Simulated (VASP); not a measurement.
# C (P6_3/mmc) in VASP: single point with PBE

Aim: the single point of C with PBE.

Program: VASP 6.6.1. These are calculated values, not measurements. Logs are shortened: lines on timing, memory, paths and dates and some standing lists are left out, and cuts for length are marked.

## 1. The cell of the first run

The structure is hexagonal, space group P6_3/mmc (No. 194). Conventional cell: a = 2.466 Å, b = 2.466 Å, c = 8.385 Å, α = 90.00°, β = 90.00°, γ = 120.00°. C (site symmetry -6m2) has 3 C at 1.42 Å within 1.9 Å. Within 1.9 Å of C (site symmetry -6m2) lie 3 C at 1.42 Å.

## 2. Single point, PBE

Input file POSCAR:

```
C
1.0
    2.4663762095      0.0000000000      0.0000000000
   -1.2331881048      2.1359444527      0.0000000000
    0.0000000000      0.0000000000      8.3852558228
C
4
Direct
    0.0000000000      0.0000000000      0.2500000000
    0.0000000000      0.0000000000      0.7500000000
    0.3333333333      0.6666666667      0.2500000000
    0.6666666667      0.3333333333      0.7500000000
```

Input file INCAR.step1:

```
  PREC = Accurate
  ENCUT = 520
  EDIFF = 1E-6
  ISMEAR = 0
  SIGMA = 0.05
  LREAL = F
  LASPH = T
  NELM = 120
  ALGO = Normal
  ISIF = 2
  LWAVE = F
  LCHARG = T
  GGA = PE
  NBANDS = 16
  GGA_COMPAT = F
  NEDOS = 2001
  LORBIT = 11
```

Input file KPOINTS.step1:

```
regular mesh
0
Gamma
  20 20 6
```

Input file INCAR.step2:

```
  PREC = Accurate
  ENCUT = 520
  EDIFF = 1E-6
  ISMEAR = -5
  SIGMA = 0.05
  LREAL = F
  LASPH = T
  NELM = 120
  ALGO = Normal
  ISIF = 2
  LWAVE = F
  LCHARG = F
  GGA = PE
  LORBIT = 11
  NEDOS = 1001
  ICHARG = 11
  GGA_COMPAT = F
```

Input file KPOINTS.step2:

```
regular mesh
0
Gamma
  30 30 9
```

Potentials or basis: VASP PAW PBE potentials, release 64 (C).

Run with:

```
> cat potpaw_PBE.64/C/POTCAR > POTCAR
> cp INCAR.step1 INCAR
> cp KPOINTS.step1 KPOINTS
> mpirun -np 1 vasp_std > vasp.out
> cp INCAR.step2 INCAR
> cp KPOINTS.step2 KPOINTS
> mpirun -np 1 vasp_std > vasp.out
```

OUTCAR:

```text
PREC = Accurate
   ENCUT = 520
   EDIFF = 1E-6
   ISMEAR = -5
   LREAL = F
   LASPH = T
   NELM = 120
   ISIF = 2
   GGA = PE
   LORBIT = 11
   ICHARG = 11

 ion  position               nearest neighbor table
   1  0.000  0.000  0.250-   3 1.42   3 1.42   3 1.42
   2  0.000  0.000  0.750-   4 1.42   4 1.42   4 1.42
   3  0.333  0.667  0.250-   1 1.42   1 1.42   1 1.42
   4  0.667  0.333  0.750-   2 1.42   2 1.42   2 1.42

  LATTYP: Found a hexagonal cell.
 ALAT       =     2.4663762095
 C/A-ratio  =     3.3998283759

  Lattice vectors:

 A1 = (   2.4663762095,   0.0000000000,   0.0000000000)
 A2 = (  -1.2331881048,   2.1359444527,   0.0000000000)
 A3 = (   0.0000000000,   0.0000000000,   8.3852558228)

Analysis of symmetry for initial positions (statically):
=====================================================================
 Subroutine PRICEL returns:
 Original cell was already a primitive cell.

 Routine SETGRP: Setting up the symmetry group for a
 hexagonal supercell.

 Subroutine GETGRP returns: Found 24 space group operations
 (whereof 12 operations were pure point group operations)
 out of a pool of 24 trial point group operations.

The static configuration has the point symmetry D_3d.
 The point group associated with its full space group is D_6h.

Analysis of symmetry for dynamics (positions and initial velocities):
=====================================================================
 Subroutine PRICEL returns:
 Original cell was already a primitive cell.

 Routine SETGRP: Setting up the symmetry group for a
 hexagonal supercell.

 Subroutine GETGRP returns: Found 24 space group operations
 (whereof 12 operations were pure point group operations)
 out of a pool of 24 trial point group operations.

The dynamic configuration has the point symmetry D_3d.
 The point group associated with its full space group is D_6h.

 Subroutine INISYM returns: Found 24 space group operations
 (whereof 12 operations are pure point group operations),
 and found     1 'primitive' translations

----------------------------------------------------------------------------------------

                                     Primitive cell

  volume of cell :      44.1739

  direct lattice vectors                    reciprocal lattice vectors
     2.466376209  0.000000000  0.000000000     0.405453149  0.234088485  0.000000000
[... 112 lines left out ...]
     AMIX_MAG =   1.60;   BMIX_MAG =  1.00
  volume/ion in A,a.u.               =      11.04        74.53
  Fermi-wavevector in a.u.,A,eV,Ry     =   1.166970  2.205253 18.528667  1.361819
  Thomas-Fermi vector in A             =   2.303476
   LORBIT       =     11    0 simple, 1 ext, 2 COOP (PROOUT), +10 PAW based schemes
   GGA     = PE    functional components
   LHFCALC =     F    Hartree Fock is set to
   AEXX    =    0.0000 exact exchange contribution
   IVDW    =     0    specifies the selected vdW correction
   LEPSILON=     F    determine dielectric tensor
   LRPA    =     F    only Hartree local field effects (RPA)
 non-spin polarized calculation
 Fermi weights with tetrahedron method with Bloechl corrections
  energy-cutoff  :      520.00
  volume of cell :       44.17
 maximum number of plane-waves:      1211

 number of electron      15.9999993 magnetization

 Free energy of the ion-electron system (eV)
  ---------------------------------------------------
  ext. energy  EPLUGINS =         0.00000000
  ---------------------------------------------------
  free energy    TOTEN  =       -36.90616576 eV

  energy without entropy =      -36.90616576  energy(sigma->0) =      -36.90616576

 E-fermi :   2.9115     XC(G=0):  -8.8277

 val. band max:        2.9123554648   @ k =   0.3333   0.3333   0.4444
 cond. band min:       2.9107328694   @ k =   0.3333   0.3333   0.0000
 fundamental gap:     -0.0016225954
 Fermi energy:         2.9115438126

 k-point     1 :       0.0000    0.0000    0.0000
  band No.  band energies     occupation
      1     -16.6249      2.00000
      2     -16.5825      2.00000
      3      -4.9626      2.00000
      4      -4.4236      2.00000
      5      -0.1316      2.00000
      6      -0.1316      2.00000
      7      -0.1303      2.00000
      8      -0.1303      2.00000
      9       6.0444      0.00000
     10       9.5074      0.00000
     11      11.2161      0.00000
     12      11.2199      0.00000
[... 331 lines left out ...]
 k-point    24 :       0.2667    0.0333    0.0000
  band No.  band energies     occupation
      1     -14.7261      2.00000
      2     -14.6900      2.00000
      3      -5.4024      2.00000
      4      -5.3901      2.00000
      5      -2.7117      2.00000
      6      -2.5443      2.00000
      7      -2.5398      2.00000
      8      -2.2347      2.00000
      9       8.5323      0.00000
     10       9.1164      0.00000
     11       9.2650      0.00000
     12      10.9092      0.00000

 [... further k-points ...]

------------------------ aborting loop because EDIFF is reached ----------------------------------------

  FORCE on cell =-STRESS in cart. coord.  units (eV):
  Direction    XX          YY          ZZ          XY          YZ          ZX
  --------------------------------------------------------------------------------------
  -------------------------------------------------------------------------------------
  Total        0.1653928      0.1653928      0.0042846     -0.0000000     -0.0000000      0.0000000
  in kB        5.9987597      5.9987597      0.1554024     -0.0000000     -0.0000000      0.0000000
  external PRESSURE =       4.0509740 kB  Pullay stress =       0.0000000 kB

 VOLUME and BASIS-vectors are now :
 -----------------------------------------------------------------------------
  energy-cutoff  :      520.00
  volume of cell :       44.17
      direct lattice vectors                 reciprocal lattice vectors
     2.466376209  0.000000000  0.000000000     0.405453149  0.234088485  0.000000000
    -1.233188105  2.135944453  0.000000000     0.000000000  0.468176969  0.000000000
     0.000000000  0.000000000  8.385255823     0.000000000  0.000000000  0.119256946

 POSITION                                       TOTAL-FORCE (eV/Angst)
 -----------------------------------------------------------------------------------
      0.00000      0.00000      2.09631        -0.000000     -0.000000      0.000000
      0.00000      0.00000      6.28894         0.000000      0.000000      0.000000
     -0.00000      1.42396      2.09631        -0.000000      0.000000      0.000000
      1.23319      0.71198      6.28894         0.000000     -0.000000     -0.000000
 -----------------------------------------------------------------------------------
    total drift:                               -0.000000      0.000000      0.000000

  FREE ENERGIE OF THE ION-ELECTRON SYSTEM (eV)
  ---------------------------------------------------
  free  energy   TOTEN  =       -36.9061657631 eV

  energy  without entropy=      -36.9061657631  energy(sigma->0) =      -36.90616576

 total charge

# of ion       s       p       d       tot
------------------------------------------
    1        0.863   1.786   0.000   2.648
    2        0.863   1.786   0.000   2.648
    3        0.863   1.786   0.000   2.649
    4        0.863   1.786   0.000   2.649
--------------------------------------------------
tot          3.450   7.144   0.000  10.594
```

OSZICAR.step1:

```text
N       E                     dE             d eps       ncg     rms          rms(c)
DAV:   1     0.448626801071E+02    0.44863E+02   -0.76718E+03  5656   0.898E+02
DAV:   2    -0.357606132592E+02   -0.80623E+02   -0.72891E+02  7808   0.191E+02
DAV:   3    -0.393566121704E+02   -0.35960E+01   -0.35715E+01  7600   0.391E+01
DAV:   4    -0.393954432354E+02   -0.38831E-01   -0.38817E-01  7152   0.487E+00
DAV:   5    -0.393961514971E+02   -0.70826E-03   -0.70823E-03  7432   0.626E-01    0.892E+00
DAV:   6    -0.375360888429E+02    0.18601E+01   -0.13541E+00  6672   0.691E+00    0.523E+00
DAV:   7    -0.368946879034E+02    0.64140E+00   -0.17179E+00  6992   0.785E+00    0.143E+00
DAV:   8    -0.369074304488E+02   -0.12743E-01   -0.65983E-02  6592   0.148E+00    0.204E-01
DAV:   9    -0.369068857019E+02    0.54475E-03   -0.11875E-03  7656   0.233E-01    0.110E-01
DAV:  10    -0.369072089860E+02   -0.32328E-03   -0.96618E-04  6248   0.189E-01    0.595E-02
DAV:  11    -0.369072130778E+02   -0.40918E-05   -0.19410E-05  7464   0.292E-02    0.925E-03
DAV:  12    -0.369072154609E+02   -0.23831E-05   -0.22391E-06  6472   0.131E-02    0.398E-03
DAV:  13    -0.369072156557E+02   -0.19478E-06   -0.24084E-07  5896   0.325E-03
   1 F= -.36907216E+02 E0= -.36907216E+02  d E =-.506636E-11
```

It took 3.4 min on 1 thread of Intel Xeon 8481C, shared host; peak memory 0.3 GiB.

What came out:

| Item | Value |
| --- | --- |
| Valence electrons inside the program's atomic spheres | C 2.65 |

Caveat: this functional lacks dispersion, which binds layers or chains, so the pressure and a relaxed spacing across them are unreliable.
